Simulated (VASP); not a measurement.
# Ag3BiAs in VASP: further runs

Ag3BiAs is run at these levels: PBE; tasks: single point.

All numbers are computed with VASP 6.6.1; they aren't measurements. Logs are shortened: lines on timing, memory, paths and dates and some standing lists are left out, and cuts for length are marked.

**1. The cell of the first run**

It takes space group P6/mmm (No. 191, hexagonal). Conventional cell: a = 5.537 Å, b = 5.537 Å, c = 5.697 Å, α = 90.00°, β = 90.00°, γ = 120.00°. Ag (site symmetry mmm) has 2 As at 2.77 Å and 4 Ag at 2.77 Å within 3.6 Å. Within 3.8 Å of Bi (site symmetry 6/mmm) lie 2 As at 2.85 Å. As (site symmetry 6/mmm) has 6 Ag at 2.77 Å and 2 Bi at 2.85 Å within 3.6 Å.

The cell was generated, and may not be a known phase.

**2. Single point, PBE**

INCAR reads:

```
PREC = Accurate ; ENCUT = 500
EDIFF = 1E-6 ; ISMEAR = 0
SIGMA = 0.2 ; LREAL = False
LASPH = True ; NELM = 120
ALGO = Normal ; ISIF = 2
LWAVE = False ; LCHARG = False
GGA = PE ; NBANDS = 34
GGA_COMPAT = False
```

KPOINTS reads:

```
regular mesh
0
Gamma
  4 4 3
```

POSCAR reads:

```
Ag3BiAs
1.0
    5.5374141431     -0.0000000035      0.0000000000
   -2.7687070685      4.7955413209      0.0000000000
    0.0000000000      0.0000000000      5.6973133340
Ag Bi As
3 1 1
Direct
    0.5000030342      0.0000000000      0.5000000000
    0.0000000000      0.5000030342      0.5000000000
    0.4999969658      0.4999969658      0.5000000000
    0.0000000000      0.0000000000      0.0000000000
    0.0000000000      0.0000000000      0.5000000000
```

Potentials or basis: VASP PAW PBE potentials, release 64 (Ag, Bi_d, As).

Run with:

```
cat potpaw_PBE.64/Ag/POTCAR potpaw_PBE.64/Bi_d/POTCAR potpaw_PBE.64/As/POTCAR > POTCAR
mpirun -np 1 vasp_std > vasp.out
```

OUTCAR:

```text
PREC = Accurate
   ENCUT = 500
   EDIFF = 1E-6
   ISMEAR = 0
   LREAL = False
   LASPH = True
   NELM = 120
   ISIF = 2
   GGA = PE

 ion  position               nearest neighbor table
   1  0.500  0.000  0.500-   5 2.77   3 2.77   3 2.77   2 2.77   2 2.77   5 2.77
   2  0.000  0.500  0.500-   5 2.77   1 2.77   1 2.77   3 2.77   3 2.77   5 2.77
   3  0.500  0.500  0.500-   5 2.77   1 2.77   1 2.77   2 2.77   2 2.77   5 2.77
   4  0.000  0.000  0.000-   5 2.85   5 2.85
   5  0.000  0.000  0.500-   2 2.77   3 2.77   1 2.77   2 2.77   3 2.77   1 2.77   4 2.85   4 2.85

  LATTYP: Found a hexagonal cell.
 ALAT       =     5.5374141431
 C/A-ratio  =     1.0288761481

  Lattice vectors:

 A1 = (   5.5374141431,  -0.0000000035,   0.0000000000)
 A2 = (  -2.7687070685,   4.7955413209,   0.0000000000)
 A3 = (   0.0000000000,   0.0000000000,   5.6973133340)

Analysis of symmetry for initial positions (statically):
=====================================================================
 Subroutine PRICEL returns:
 Original cell was already a primitive cell.

 Routine SETGRP: Setting up the symmetry group for a
 hexagonal supercell.

 Subroutine GETGRP returns: Found 24 space group operations
 (whereof 24 operations were pure point group operations)
 out of a pool of 24 trial point group operations.

The static configuration has the point symmetry D_6h.

Analysis of symmetry for dynamics (positions and initial velocities):
=====================================================================
 Subroutine PRICEL returns:
 Original cell was already a primitive cell.

 Routine SETGRP: Setting up the symmetry group for a
 hexagonal supercell.

 Subroutine GETGRP returns: Found 24 space group operations
 (whereof 24 operations were pure point group operations)
 out of a pool of 24 trial point group operations.

The dynamic configuration has the point symmetry D_6h.

 Subroutine INISYM returns: Found 24 space group operations
 (whereof 24 operations are pure point group operations),
 and found     1 'primitive' translations

----------------------------------------------------------------------------------------

                                     Primitive cell

  volume of cell :     151.2916

  direct lattice vectors                    reciprocal lattice vectors
     5.537414143 -0.000000003  0.000000000     0.180589707  0.104263516  0.000000000
    -2.768707068  4.795541321  0.000000000     0.000000000  0.208527032  0.000000000
     0.000000000  0.000000000  5.697313334     0.000000000  0.000000000  0.175521328

  length of vectors
     5.537414143  5.537414143  5.697313334     0.208527032  0.208527032  0.175521328

  position of ions in fractional coordinates (direct lattice)
     0.500003034  0.000000000  0.500000000
     0.000000000  0.500003034  0.500000000
     0.499996966  0.499996966  0.500000000
     0.000000000  0.000000000  0.000000000
     0.000000000  0.000000000  0.500000000

  ion indices of the primitive-cell ions
   primitive index   ion index
                 1           1
                 2           2
                 3           3
                 4           4
                 5           5

----------------------------------------------------------------------------------------

 KPOINTS: regular mesh

Automatic generation of k-mesh.
 Grid dimensions read from file:
 generate k-points for:    4    4    3

 Generating k-lattice:

  Cartesian coordinates                     Fractional coordinates (reciprocal lattice)
     0.045147427  0.026065879  0.000000000     0.250000000  0.000000000  0.000000000
     0.000000000  0.052131758  0.000000000     0.000000000  0.250000000  0.000000000
     0.000000000  0.000000000  0.058507109     0.000000000  0.000000000  0.333333333

  Length of vectors
     0.052131758  0.052131758  0.058507109

  Shift w.r.t. Gamma in fractional coordinates (k-lattice)
     0.000000000  0.000000000  0.000000000

 Subroutine IBZKPT returns following result:
 ===========================================

 Found      8 irreducible k-points:

 Following reciprocal coordinates:
            Coordinates               Weight
  0.000000  0.000000  0.000000      1.000000
  0.250000  0.000000  0.000000      6.000000
  0.500000  0.000000  0.000000      3.000000
  0.250000  0.250000  0.000000      6.000000
  0.000000  0.000000  0.333333      2.000000
  0.250000  0.000000  0.333333     12.000000
  0.500000  0.000000  0.333333      6.000000
  0.250000  0.250000  0.333333     12.000000
   k-points           NKPTS =      8   k-points in BZ     NKDIM =      8   number of bands    NBANDS=     34
   number of dos      NEDOS =    301   number of ions     NIONS =      5
   total plane-waves  NPLWV =  67200
   dimension x,y,z NGX =    40 NGY =   40 NGZ =   42
   dimension x,y,z NGXF=    80 NGYF=   80 NGZF=   84
   ions per type =               3   1   1
   NGX,Y,Z   is equivalent  to a cutoff of  12.01, 12.01, 12.26 a.u.
   NGXF,Y,Z  is equivalent  to a cutoff of  24.02, 24.02, 24.51 a.u.
 SYSTEM =  unknown system
   PREC   = accura    normal or accurate (medium, high low for compatibility)
   ISTART =      0    job   : 0-new  1-cont  2-samecut
   ICHARG =      2    charge: 1-file 2-atom 10-const
   ISPIN  =      1    spin polarized calculation?
   LNONCOLLINEAR =      F non collinear calculations
   LSORBIT =      F    spin-orbit coupling
   LASPH  =      T    aspherical Exc in radial PAW
   ENCUT  =  500.0 eV  36.75 Ry    6.06 a.u.  10.10 10.10 10.39*2*pi/ulx,y,z
   NELM   =    120;   NELMIN=  2; NELMDL= -5     # of ELM steps
   EDIFF  = 0.1E-05   stopping-criterion for ELM
   LREAL  =      F    real-space projection
   EDIFFG = 0.1E-04   stopping-criterion for IOM
   NSW    =      0    number of steps for IOM
   IBRION =     -1    ionic relax: 0-MD 1-quasi-New 2-CG
   NFREE  =      0    steps in history (QN), initial steepest desc. (CG)
   ISIF   =      2    stress and relaxation
   ISYM   =      2    0-nonsym 1-usesym 2-fastsym
   POTIM  = 0.5000    time-step for ionic-motion
   TEBEG  =    0.0;   TEEND  =   0.0 temperature during run
   PSTRESS=    0.0 pullay stress
   NELECT =      53.0000    total number of electrons
   NUPDOWN=      -1.0000    fix difference up-down
   EMIN   =  10.00;   EMAX   =-10.00  energy-range for DOS
   EFERMI =   0.00;   METHOD = LEGACY
   ISMEAR =     0;   SIGMA  =   0.20  broadening in eV -4-tet -1-fermi 0-gaus
   EFERMI_NEDOS =   21; number of points for ismear=-14 and -15
   IALGO  =     38    algorithm
   IMIX   =      4    mixing-type and parameters
     AMIX     =   0.40;   BMIX     =  1.00
     AMIX_MAG =   1.60;   BMIX_MAG =  1.00
  volume/ion in A,a.u.               =      30.26       204.19
  Fermi-wavevector in a.u.,A,eV,Ry     =   1.154060  2.180858 18.120993  1.331855
  Thomas-Fermi vector in A             =   2.290700
   LORBIT       =      0    0 simple, 1 ext, 2 COOP (PROOUT), +10 PAW based schemes
   GGA     = PE    functional components
   LHFCALC =     F    Hartree Fock is set to
   AEXX    =    0.0000 exact exchange contribution
   IVDW    =     0    specifies the selected vdW correction
   LEPSILON=     F    determine dielectric tensor
   LRPA    =     F    only Hartree local field effects (RPA)
 non-spin polarized calculation
 Gauss-broadening in eV      SIGMA  =   0.20
  energy-cutoff  :      500.00
  volume of cell :      151.29
 maximum number of plane-waves:      3867
   NGX = 21   NGY = 21   NGZ = 21

 number of electron      52.9999994 magnetization

 Free energy of the ion-electron system (eV)
  ---------------------------------------------------
  ext. energy  EPLUGINS =         0.00000000
  ---------------------------------------------------
  free energy    TOTEN  =       -14.64109906 eV

  energy without entropy =      -14.60015044  energy(sigma->0) =      -14.62062475

 E-fermi :   3.6521     XC(G=0):  -8.9440

 val. band max:        3.5025824777   @ k =   0.2500   0.0000   0.3333
 cond. band min:       3.7799673675   @ k =   0.5000   0.0000   0.3333
 fundamental gap:      0.2773848897
 Fermi energy:         3.6520964624

 k-point     1 :       0.0000    0.0000    0.0000
  band No.  band energies     occupation
      1     -19.1724      2.00000
      2     -19.1724      2.00000
      3     -19.1304      2.00000
      4     -19.1117      2.00000
      5     -19.1117      2.00000
      6      -8.5525      2.00000
[... 26 lines left out ...]
     33       9.0769      0.00000
     34      10.4534      0.00000

 k-point     2 :       0.2500    0.0000    0.0000
  band No.  band energies     occupation
      1     -19.1723      2.00000
      2     -19.1721      2.00000
      3     -19.1302      2.00000
      4     -19.1117      2.00000
      5     -19.1117      2.00000
      6      -8.4467      2.00000
[... 26 lines left out ...]
     33       9.5150      0.00000
     34       9.6675      0.00000

 k-point     3 :       0.5000    0.0000    0.0000
  band No.  band energies     occupation
      1     -19.1723      2.00000
      2     -19.1719      2.00000
      3     -19.1301      2.00000
      4     -19.1118      2.00000
      5     -19.1117      2.00000
      6      -8.3338      2.00000
[... 26 lines left out ...]
     33       9.0970      0.00000
     34       9.5707      0.00000

 k-point     4 :       0.2500    0.2500    0.0000
  band No.  band energies     occupation
      1     -19.1722      2.00000
      2     -19.1720      2.00000
      3     -19.1301      2.00000
      4     -19.1118      2.00000
      5     -19.1117      2.00000
      6      -8.3346      2.00000
[... 26 lines left out ...]
     33       9.9518      0.00000
     34      10.1780      0.00000

 k-point     5 :       0.0000    0.0000    0.3333
  band No.  band energies     occupation
      1     -19.1723      2.00000
      2     -19.1723      2.00000
      3     -19.1277      2.00000
      4     -19.1120      2.00000
      5     -19.1120      2.00000
      6      -8.1461      2.00000
[... 26 lines left out ...]
     33       7.5635      0.00000
     34       9.2072      0.00000

 k-point     6 :       0.2500    0.0000    0.3333
  band No.  band energies     occupation
      1     -19.1723      2.00000
      2     -19.1721      2.00000
      3     -19.1276      2.00000
      4     -19.1121      2.00000
      5     -19.1121      2.00000
      6      -8.0227      2.00000
[... 26 lines left out ...]
     33       8.4837      0.00000
     34       9.8651      0.00000

 k-point     7 :       0.5000    0.0000    0.3333
  band No.  band energies     occupation
      1     -19.1723      2.00000
      2     -19.1719      2.00000
      3     -19.1274      2.00000
      4     -19.1122      2.00000
      5     -19.1121      2.00000
      6      -7.8914      2.00000
[... 26 lines left out ...]
     33       8.3622      0.00000
     34       9.6990      0.00000

 k-point     8 :       0.2500    0.2500    0.3333
  band No.  band energies     occupation
      1     -19.1722      2.00000
      2     -19.1720      2.00000
      3     -19.1275      2.00000
      4     -19.1122      2.00000
      5     -19.1121      2.00000
      6      -7.8924      2.00000
[... 26 lines left out ...]
     33       8.3540      0.00000
     34       9.7894      0.00000

------------------------ aborting loop because EDIFF is reached ----------------------------------------

  FORCE on cell =-STRESS in cart. coord.  units (eV):
  Direction    XX          YY          ZZ          XY          YZ          ZX
  --------------------------------------------------------------------------------------
  -------------------------------------------------------------------------------------
  Total       -0.2047826     -0.2047826     -0.0465302     -0.0000000      0.0000000      0.0000000
  in kB       -2.1686475     -2.1686475     -0.4927547     -0.0000000      0.0000000      0.0000000
  external PRESSURE =      -1.6100166 kB  Pullay stress =       0.0000000 kB

 VOLUME and BASIS-vectors are now :
 -----------------------------------------------------------------------------
  energy-cutoff  :      500.00
  volume of cell :      151.29
      direct lattice vectors                 reciprocal lattice vectors
     5.537414143 -0.000000003  0.000000000     0.180589707  0.104263516  0.000000000
    -2.768707068  4.795541321  0.000000000     0.000000000  0.208527032  0.000000000
     0.000000000  0.000000000  5.697313334     0.000000000  0.000000000  0.175521328

 POSITION                                       TOTAL-FORCE (eV/Angst)
 -----------------------------------------------------------------------------------
      2.76872     -0.00000      2.84866         0.000000      0.000000      0.000000
     -1.38436      2.39779      2.84866        -0.000000     -0.000000      0.000000
      1.38435      2.39776      2.84866        -0.000000     -0.000000      0.000000
      0.00000      0.00000      0.00000        -0.000000     -0.000000      0.000000
      0.00000      0.00000      2.84866        -0.000000     -0.000000      0.000000
 -----------------------------------------------------------------------------------
    total drift:                               -0.000000     -0.000000      0.000000

  FREE ENERGIE OF THE ION-ELECTRON SYSTEM (eV)
  ---------------------------------------------------
  free  energy   TOTEN  =       -14.6410990574 eV

  energy  without entropy=      -14.6001504433  energy(sigma->0) =      -14.62062475
```

Wall time 39 s (1 thread of Intel Xeon 8481C, shared host); peak memory 0.26 GiB.

What came out:

```yaml
Free_energy: -14.6411 eV
Pressure: -0.2 GPa
Band_gap_on_the_k_mesh: zero (an odd number of electrons rules out a gap without spin polarisation)
```

Stress tensor (GPa, compression positive):
```
-0.22  0.00  0.00
 0.00 -0.22  0.00
 0.00  0.00 -0.05
```

Levels at points of the mesh, in eV from the Fermi level:
| k point | band 24 | band 25 | band 26 | band 27 | band 28 | band 29 |
| --- | --- | --- | --- | --- | --- | --- |
| (0.00, 0.00, 0.00) | -2.96 | -2.32 | -1.51 | 0.91 | 0.91 | 1.76 |
| (0.50, 0.00, 0.00) | -2.89 | -1.45 | -1.01 | 0.52 | 1.05 | 2.60 |

Caveat: the k points lie up to 0.37 Å⁻¹ apart, too coarse for converged energies and pressures of a metal; spin-orbit coupling is left out, which moves the levels of the heavy elements.

**3. Single point, PBE**

This run uses another cell than the first one, of 30.10 Å³/atom.

INCAR reads:

```
SYSTEM = Ag3BiAs
ALGO = Normal ; EDIFF = 1E-6
ENCUT = 500 ; GGA = PE
GGA_COMPAT = .False. ; ISIF = 2
ISMEAR = 0 ; LASPH = .True.
LCHARG = .False. ; LREAL = .False.
LWAVE = .False. ; NBANDS = 34
NELM = 120 ; PREC = Accurate
SIGMA = 0.2
```

KPOINTS reads:

```
k-points
0
Gamma
  4 4 3
  0 0 0
```

POSCAR reads:

```
Ag3BiAs
1.0
    5.5241460228     -0.0000000031      0.0000000000
   -2.7620730087      4.7840507914      0.0000000000
    0.0000000000      0.0000000000      5.6948669008
Ag Bi As
3 1 1
Direct
    0.4975112907      0.0000000000      0.0000000000
    0.0000000000      0.4975112907      0.0000000000
    0.5024887093      0.5024887093      0.0000000000
    0.0000000000      0.0000000000      0.5000000000
    0.0000000000      0.0000000000      0.0000000000
```

Potentials or basis: VASP PAW PBE potentials, release 64 (Ag, Bi_d, As).

Run with:

```
cat potpaw_PBE.64/Ag/POTCAR potpaw_PBE.64/Bi_d/POTCAR potpaw_PBE.64/As/POTCAR > POTCAR
mpirun -np 1 vasp_std > vasp.out
```

Wall time 75 s (1 thread of Intel Xeon 8481C, shared host); peak memory 0.25 GiB.

Results (log left out):

| Item | Value |
| --- | --- |
| Free energy | -14.6409 eV |
| Pressure | 0.1 GPa |
| Largest force | 0.016 eV/Å |
| Band gap on the k mesh | zero (an odd number of electrons rules out a gap without spin polarisation) |

Forces on the atoms (eV/Å):
```
Ag   0.016  0.000  0.000
Ag  -0.008  0.014  0.000
Ag  -0.008 -0.014  0.000
Bi   0.000  0.000  0.000
As   0.000  0.000  0.000
```

Stress tensor (GPa, compression positive):
```
0.11 0.00 0.00
0.00 0.11 0.00
0.00 0.00 0.01
```

Levels at points of the mesh, in eV from the Fermi level:
```csv
k point,band 24,band 25,band 26,band 27,band 28,band 29
"(0.00, 0.00, 0.00)",-2.98,-2.32,-1.50,0.91,0.91,1.76
"(0.50, 0.00, 0.00)",-2.89,-1.45,-1.01,0.51,1.05,2.58
```

Caveat: the k points lie up to 0.37 Å⁻¹ apart, too coarse for converged energies and pressures of a metal; spin-orbit coupling is left out, which moves the levels of the heavy elements.

(Continued in part 2 of 2.)

The gap in the log of VASP goes by the Fermi energy; the results here count the filled bands.